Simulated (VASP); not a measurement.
## Si4IrPd: single point with PBE

Crystal: Si4IrPd.

```
CELL_PARAMETERS angstrom
4.12490 0.00000 0.00000
0.00000 4.12490 0.00000
0.00000 0.00000 5.60614
ATOMIC_POSITIONS crystal
Si 0.00000 0.50000 0.75341
Si 0.50000 0.00000 0.75341
Si 0.00000 0.50000 0.24659
Si 0.50000 0.00000 0.24659
Pd 0.50000 0.50000 0.50000
Ir 0.00000 0.00000 0.00000
```

* Program: VASP 6.6.1
* Task: single point
* Functional: PBE
* Potentials or basis: VASP PAW PBE potentials, release 64 (Si, Pd, Ir)
* Cutoff: 500 eV
* k mesh: 4 × 4 × 4
* Occupations: gaussian, width 0.1 eV
* Spin: no spin polarisation
* Dipole correction: no
* Further INCAR settings: ALGO = Normal; EDIFF = 1e-06; NBANDS = 26

```
Pressure               : -0.3 GPa
Largest force          : 0.071 eV/Å
Band gap on the k mesh : zero (an odd number of electrons rules out a gap without spin polarisation)
```

Forces in eV/Å, atoms in the order of the input:
```
Si   0.000  0.000 -0.071
Si   0.000  0.000 -0.071
Si   0.000  0.000  0.071
Si   0.000  0.000  0.071
Pd   0.000  0.000  0.000
Ir   0.000  0.000  0.000
```

Stress tensor (GPa, compression positive):
```
-0.41  0.00  0.00
 0.00 -0.41  0.00
 0.00  0.00 -0.17
```

Levels at points of the mesh, in eV from the Fermi level:
```csv
k point,band 14,band 15,band 16,band 17,band 18,band 19,band 20,band 21,band 22,band 23
"(0.00, 0.00, 0.00)",-3.02,-3.00,-2.07,0.47,2.94,2.98,2.98,3.55,3.56,3.65
"(0.50, 0.00, 0.00)",-2.83,-2.68,-1.58,-0.73,0.05,1.08,2.45,2.50,2.61,3.24
"(0.50, 0.50, 0.00)",-3.82,-3.45,-3.35,-2.86,-2.73,1.13,1.13,2.97,3.57,6.75
"(0.00, 0.00, 0.50)",-1.34,-0.85,-0.74,-0.73,-0.47,-0.47,0.48,2.88,3.42,4.20
"(0.50, 0.00, 0.50)",-3.17,-1.04,-1.00,-0.99,-0.72,0.97,1.13,2.45,2.65,3.43
"(0.50, 0.50, 0.50)",-3.40,-3.40,-2.87,-2.29,-1.00,2.33,2.33,3.67,3.67,5.77
```

Wall time 42 s on 1 thread of Intel Xeon 8481C (shared host), peak memory 0.21 GiB.

Caveat: the k points lie up to 0.38 Å⁻¹ apart, too coarse for converged energies and pressures of a metal; spin-orbit coupling is left out, which moves the levels of the heavy elements; an odd number of electrons without spin polarisation forces a metal; a magnetic or distorted state may lie lower.
